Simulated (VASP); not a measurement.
# WSe2 (l.a) in VASP: single point with LDA

Aim: the single point of WSe2 (l.a) with LDA.

Everything below comes from runs of VASP 6.6.1. Logs are shortened: lines on timing, memory, paths and dates and some standing lists are left out, and cuts for length are marked.

### 1 The cell of the first run

The cell holds a slab with vacuum, 3 atoms: a = 3.260 Å, b = 3.260 Å, c = 24.480 Å, α = 90.00°, β = 90.00°, γ = 120.00°.

### 2 Single point, LDA

Contents of INCAR:

```
SYSTEM = WSe2
PREC = Accurate
ENCUT = 400
EDIFF = 1E-6
ISMEAR = 0
SIGMA = 0.04
LREAL = .False.
LASPH = .True.
NELM = 120
ALGO = Normal
ISIF = 2
LWAVE = .False.
LCHARG = .False.
LDIPOL = .True.
IDIPOL = 3
DIPOL = 0.5 0.5 0.378
NBANDS = 20
GGA_COMPAT = .False.
NELMDL = -8
```

Contents of KPOINTS:

```
regular mesh
0
Gamma
  12 12 1
  0 0 0
```

Contents of POSCAR:

```
WSe2
1.0
    3.2604540225      0.0000000000      0.0000000000
   -1.6302270112      2.8236360114      0.0000000000
    0.0000000000      0.0000000000     24.4800000000
Se W
2 1
Direct
    0.6666666667      0.3333333333      0.3101629873
    0.6666666667      0.3333333333      0.4458650861
    0.3333333333      0.6666666667      0.3780747987
```

Potentials or basis: VASP PAW LDA potentials, release 64 (Se, W_sv).

Command:

```
> cat potpaw_LDA.64/Se/POTCAR potpaw_LDA.64/W_sv/POTCAR > POTCAR
> mpirun -np 1 vasp_std > vasp.out
```

OUTCAR:

```text
SYSTEM = WSe2
   PREC = Accurate
   ENCUT = 400
   EDIFF = 1E-6
   ISMEAR = 0
   LREAL = .False.
   LASPH = .True.
   NELM = 120
   ISIF = 2
   NELMDL = -8

 ion  position               nearest neighbor table
   1  0.667  0.333  0.310-   3 2.51   3 2.51   3 2.51
   2  0.667  0.333  0.446-   3 2.51   3 2.51   3 2.51
   3  0.333  0.667  0.378-   2 2.51   2 2.51   2 2.51   1 2.51   1 2.51   1 2.51

  LATTYP: Found a hexagonal cell.
 ALAT       =     3.2604540225
 C/A-ratio  =     7.5081567877

  Lattice vectors:

 A1 = (   3.2604540225,   0.0000000000,   0.0000000000)
 A2 = (  -1.6302270112,   2.8236360114,   0.0000000000)
 A3 = (   0.0000000000,   0.0000000000,  24.4800000000)

Analysis of symmetry for initial positions (statically):
=====================================================================
 Subroutine PRICEL returns:
 Original cell was already a primitive cell.

 Routine SETGRP: Setting up the symmetry group for a
 hexagonal supercell.

 Subroutine GETGRP returns: Found  6 space group operations
 (whereof  6 operations were pure point group operations)
 out of a pool of 24 trial point group operations.

The static configuration has the point symmetry C_3v.

Analysis of symmetry for dynamics (positions and initial velocities):
=====================================================================
 Subroutine PRICEL returns:
 Original cell was already a primitive cell.

 Routine SETGRP: Setting up the symmetry group for a
 hexagonal supercell.

 Subroutine GETGRP returns: Found  6 space group operations
 (whereof  6 operations were pure point group operations)
 out of a pool of 24 trial point group operations.

The dynamic configuration has the point symmetry C_3v.

 Subroutine INISYM returns: Found  6 space group operations
 (whereof  6 operations are pure point group operations),
 and found     1 'primitive' translations

----------------------------------------------------------------------------------------

                                     Primitive cell

  volume of cell :     225.3711

  direct lattice vectors                    reciprocal lattice vectors
     3.260454022  0.000000000  0.000000000     0.306705751  0.177076648  0.000000000
    -1.630227011  2.823636011  0.000000000     0.000000000  0.354153296  0.000000000
     0.000000000  0.000000000 24.480000000     0.000000000  0.000000000  0.040849673

  length of vectors
     3.260454022  3.260454023 24.480000000     0.354153296  0.354153296  0.040849673

  position of ions in fractional coordinates (direct lattice)
     0.666666667  0.333333333  0.310162987
     0.666666667  0.333333333  0.445865086
     0.333333333  0.666666667  0.378074799

  ion indices of the primitive-cell ions
   primitive index   ion index
                 1           1
                 2           2
                 3           3

----------------------------------------------------------------------------------------

 KPOINTS: regular mesh

Automatic generation of k-mesh.
 Grid dimensions read from file:
 generate k-points for:   12   12    1

 Generating k-lattice:

  Cartesian coordinates                     Fractional coordinates (reciprocal lattice)
     0.025558813  0.014756387  0.000000000     0.083333333  0.000000000  0.000000000
     0.000000000  0.029512775  0.000000000     0.000000000  0.083333333  0.000000000
     0.000000000  0.000000000  0.040849673     0.000000000  0.000000000  1.000000000

  Length of vectors
     0.029512775  0.029512775  0.040849673

  Shift w.r.t. Gamma in fractional coordinates (k-lattice)
     0.000000000  0.000000000  0.000000000

 Subroutine IBZKPT returns following result:
 ===========================================

 Found     19 irreducible k-points:

 Following reciprocal coordinates:
            Coordinates               Weight
  0.000000  0.000000  0.000000      1.000000
  0.083333  0.000000  0.000000      6.000000
  0.166667  0.000000  0.000000      6.000000
  0.250000  0.000000  0.000000      6.000000
  0.333333  0.000000  0.000000      6.000000
  0.416667  0.000000  0.000000      6.000000
[... 11 lines left out ...]
  0.333333  0.250000  0.000000     12.000000
  0.333333  0.333333  0.000000      2.000000
   k-points           NKPTS =     19   k-points in BZ     NKDIM =     19   number of bands    NBANDS=     20
   number of dos      NEDOS =    301   number of ions     NIONS =      3
   total plane-waves  NPLWV =  92160
   dimension x,y,z NGX =    24 NGY =   24 NGZ =  160
   dimension x,y,z NGXF=    48 NGYF=   48 NGZF=  320
   ions per type =               2   1
   NGX,Y,Z   is equivalent  to a cutoff of  12.24, 12.24, 10.87 a.u.
   NGXF,Y,Z  is equivalent  to a cutoff of  24.47, 24.47, 21.73 a.u.
 SYSTEM =  WSe2
   PREC   = accura    normal or accurate (medium, high low for compatibility)
   ISTART =      0    job   : 0-new  1-cont  2-samecut
   ICHARG =      2    charge: 1-file 2-atom 10-const
   ISPIN  =      1    spin polarized calculation?
   LNONCOLLINEAR =      F non collinear calculations
   LSORBIT =      F    spin-orbit coupling
   LASPH  =      T    aspherical Exc in radial PAW
   ENCUT  =  400.0 eV  29.40 Ry    5.42 a.u.   5.32  5.32 39.92*2*pi/ulx,y,z
   NELM   =    120;   NELMIN=  2; NELMDL= -8     # of ELM steps
   EDIFF  = 0.1E-05   stopping-criterion for ELM
   LREAL  =      F    real-space projection
   EDIFFG = 0.1E-04   stopping-criterion for IOM
   NSW    =      0    number of steps for IOM
   IBRION =     -1    ionic relax: 0-MD 1-quasi-New 2-CG
   NFREE  =      0    steps in history (QN), initial steepest desc. (CG)
   ISIF   =      2    stress and relaxation
   ISYM   =      2    0-nonsym 1-usesym 2-fastsym
   POTIM  = 0.5000    time-step for ionic-motion
   TEBEG  =    0.0;   TEEND  =   0.0 temperature during run
   PSTRESS=    0.0 pullay stress
   NELECT =      26.0000    total number of electrons
   NUPDOWN=      -1.0000    fix difference up-down
   EMIN   =  10.00;   EMAX   =-10.00  energy-range for DOS
   EFERMI =   0.00;   METHOD = LEGACY
   ISMEAR =     0;   SIGMA  =   0.04  broadening in eV -4-tet -1-fermi 0-gaus
   EFERMI_NEDOS =   21; number of points for ismear=-14 and -15
   IALGO  =     38    algorithm
   IMIX   =      4    mixing-type and parameters
     AMIX     =   0.40;   BMIX     =  1.00
     AMIX_MAG =   1.60;   BMIX_MAG =  1.00
  volume/ion in A,a.u.               =      75.12       506.96
  Fermi-wavevector in a.u.,A,eV,Ry     =   0.796954  1.506025  8.641544  0.635136
  Thomas-Fermi vector in A             =   1.903577
   LORBIT       =      0    0 simple, 1 ext, 2 COOP (PROOUT), +10 PAW based schemes
   GGA     = CA    functional components
   LHFCALC =     F    Hartree Fock is set to
   AEXX    =    0.0000 exact exchange contribution
   IVDW    =     0    specifies the selected vdW correction
   LEPSILON=     F    determine dielectric tensor
   LRPA    =     F    only Hartree local field effects (RPA)
 non-spin polarized calculation
 Gauss-broadening in eV      SIGMA  =   0.04
  energy-cutoff  :      400.00
  volume of cell :      225.37
 maximum number of plane-waves:      4117
 NGX is ok and might be reduce to    24
   NGX = 11   NGY = 11   NGZ = 79

 dipolmoment           0.000000      0.000000     -0.000049 electrons x Angstroem

 number of electron      26.0000001 magnetization

 dipolmoment           0.000000      0.000000      0.000150 electrons x Angstroem

 Free energy of the ion-electron system (eV)
  ---------------------------------------------------
  ext. energy  EPLUGINS =         0.00000000
  ---------------------------------------------------
  free energy    TOTEN  =       -24.12339130 eV

  energy without entropy =      -24.12339130  energy(sigma->0) =      -24.12339130

 E-fermi :  -2.1263     XC(G=0):  -3.3756

 val. band max:       -2.3432694122   @ k =   0.3333   0.3333   0.0000
 cond. band min:      -0.6484062475   @ k =   0.3333   0.3333   0.0000
 fundamental gap:      1.6948631647
 Fermi energy:        -2.1262890539

 k-point     1 :       0.0000    0.0000    0.0000
  band No.  band energies     occupation
      1     -75.8352      2.00000
      2     -40.3752      2.00000
      3     -40.2107      2.00000
      4     -40.2107      2.00000
      5     -17.2733      2.00000
      6     -15.9361      2.00000
[... 12 lines left out ...]
     19       2.6578      0.00000
     20       3.0593      0.00000

 k-point     2 :       0.0833    0.0000    0.0000
  band No.  band energies     occupation
      1     -75.8344      2.00000
      2     -40.3717      2.00000
      3     -40.2288      2.00000
      4     -40.2149      2.00000
      5     -17.1636      2.00000
      6     -15.8828      2.00000
[... 12 lines left out ...]
     19       2.7999      0.00000
     20       3.2757      0.00000

 k-point     3 :       0.1667    0.0000    0.0000
  band No.  band energies     occupation
      1     -75.8321      2.00000
      2     -40.3621      2.00000
      3     -40.2779      2.00000
      4     -40.2264      2.00000
      5     -16.8490      2.00000
      6     -15.7303      2.00000
[... 12 lines left out ...]
     19       3.1970      0.00000
     20       3.7149      0.00000

 k-point     4 :       0.2500    0.0000    0.0000
  band No.  band energies     occupation
      1     -75.8290      2.00000
      2     -40.3490      2.00000
      3     -40.3443      2.00000
      4     -40.2420      2.00000
      5     -16.3751      2.00000
      6     -15.5029      2.00000
[... 12 lines left out ...]
     19       3.8007      0.00000
     20       4.3304      0.00000

 k-point     5 :       0.3333    0.0000    0.0000
  band No.  band energies     occupation
      1     -75.8260      2.00000
      2     -40.4099      2.00000
      3     -40.3359      2.00000
      4     -40.2576      2.00000
      5     -15.8286      2.00000
      6     -15.2477      2.00000
[... 12 lines left out ...]
     19       4.4434      0.00000
     20       4.4455      0.00000

 k-point     6 :       0.4167    0.0000    0.0000
  band No.  band energies     occupation
      1     -75.8237      2.00000
      2     -40.4574      2.00000
      3     -40.3262      2.00000
      4     -40.2690      2.00000
      5     -15.3573      2.00000
      6     -15.0378      2.00000
[... 12 lines left out ...]
     19       4.6423      0.00000
     20       4.7043      0.00000

 k-point     7 :       0.5000    0.0000    0.0000
  band No.  band energies     occupation
      1     -75.8229      2.00000
      2     -40.4747      2.00000
      3     -40.3227      2.00000
      4     -40.2731      2.00000
      5     -15.1624      2.00000
      6     -14.9548      2.00000
[... 12 lines left out ...]
     19       4.7969      0.00000
     20       4.8963      0.00000
[... 162 lines left out ...]
 k-point    15 :       0.3333    0.1667    0.0000
  band No.  band energies     occupation
      1     -75.8229      2.00000
      2     -40.4417      2.00000
      3     -40.3227      2.00000
      4     -40.3071      2.00000
      5     -15.1942      2.00000
      6     -14.9477      2.00000
[... 12 lines left out ...]
     19       5.3585      0.00000
     20       5.5600      0.00000

 k-point    16 :       0.4167    0.1667    0.0000
  band No.  band energies     occupation
      1     -75.8221      2.00000
      2     -40.4532      2.00000
      3     -40.3197      2.00000
      4     -40.3143      2.00000
      5     -15.0228      2.00000
      6     -14.8711      2.00000
[... 12 lines left out ...]
     19       5.8414      0.00000
     20       6.0176      0.00000

 k-point    17 :       0.2500    0.2500    0.0000
  band No.  band energies     occupation
      1     -75.8229      2.00000
      2     -40.4261      2.00000
      3     -40.3230      2.00000
      4     -40.3227      2.00000
      5     -15.2045      2.00000
      6     -14.9453      2.00000
[... 12 lines left out ...]
     19       5.2274      0.00000
     20       5.5786      0.00000

 k-point    18 :       0.3333    0.2500    0.0000
  band No.  band energies     occupation
      1     -75.8217      2.00000
      2     -40.4294      2.00000
      3     -40.3495      2.00000
      4     -40.3179      2.00000
      5     -14.9419      2.00000
      6     -14.8205      2.00000
[... 12 lines left out ...]
     19       4.9135      0.00000
     20       6.1220      0.00000

 k-point    19 :       0.3333    0.3333    0.0000
  band No.  band energies     occupation
      1     -75.8213      2.00000
      2     -40.4091      2.00000
      3     -40.3809      2.00000
      4     -40.3162      2.00000
      5     -14.8470      2.00000
      6     -14.7709      2.00000
[... 12 lines left out ...]
     19       4.2578      0.00000
     20       6.3451      0.00000

------------------------ aborting loop because EDIFF is reached ----------------------------------------

 vacuum level on the upper side and lower side of the slab       (xc-potential included)        -0.007        -0.010

  FORCE on cell =-STRESS in cart. coord.  units (eV):
  Direction    XX          YY          ZZ          XY          YZ          ZX
  --------------------------------------------------------------------------------------
  -------------------------------------------------------------------------------------
  Total       -0.1466165     -0.1466165      0.2455201     -0.0000000      0.0000000     -0.0000000
  in kB       -1.0423063     -1.0423063      1.7454176     -0.0000000      0.0000000     -0.0000000
  external PRESSURE =      -0.1130650 kB  Pullay stress =       0.0000000 kB

 VOLUME and BASIS-vectors are now :
 -----------------------------------------------------------------------------
  energy-cutoff  :      400.00
  volume of cell :      225.37
      direct lattice vectors                 reciprocal lattice vectors
     3.260454022  0.000000000  0.000000000     0.306705751  0.177076648  0.000000000
    -1.630227011  2.823636011  0.000000000     0.000000000  0.354153296  0.000000000
     0.000000000  0.000000000 24.480000000     0.000000000  0.000000000  0.040849673

 POSITION                                       TOTAL-FORCE (eV/Angst)
 -----------------------------------------------------------------------------------
      1.63023      0.94121      7.59279         0.000000      0.000000     -0.058790
      1.63023      0.94121     10.91478         0.000000     -0.000000      0.104263
     -0.00000      1.88242      9.25527        -0.000000     -0.000000     -0.045473
 -----------------------------------------------------------------------------------
    total drift:                               -0.000000      0.000000      0.000001

  FREE ENERGIE OF THE ION-ELECTRON SYSTEM (eV)
  ---------------------------------------------------
  free  energy   TOTEN  =       -24.1233913021 eV

  energy  without entropy=      -24.1233913021  energy(sigma->0) =      -24.12339130

 vacuum level on the upper side and lower side of the slab         3.002         3.008
```

Wall time 2.1 min (1 thread of Intel Xeon Platinum 8259CL at 2.50GHz (Skylake/Cascade Lake), shared host); peak memory 0.25 GiB.

What came out:

| Property | Result |
| --- | --- |
| Free energy | -24.1234 eV |
| Largest force | 0.104 eV/Å |
| Band gap on the k mesh | 1.69 eV, direct |

Forces in eV/Å, atoms in the order of the input:
```
Se   0.000  0.000 -0.059
Se   0.000  0.000  0.104
W    0.000  0.000 -0.045
```

Levels at points of the mesh, in eV from the valence-band top:
```tsv
k point	band 10	band 11	band 12	band 13	band 14	band 15	band 16	band 17
(0.00, 0.00, 0.00)	-2.21	-1.19	-1.19	-0.39	3.11	3.11	3.33	3.33
(0.50, 0.00, 0.00)	-3.03	-2.13	-0.97	-0.82	2.54	2.88	3.80	4.52
```

Caveat: spin-orbit coupling is left out, which moves the levels of the heavy elements.
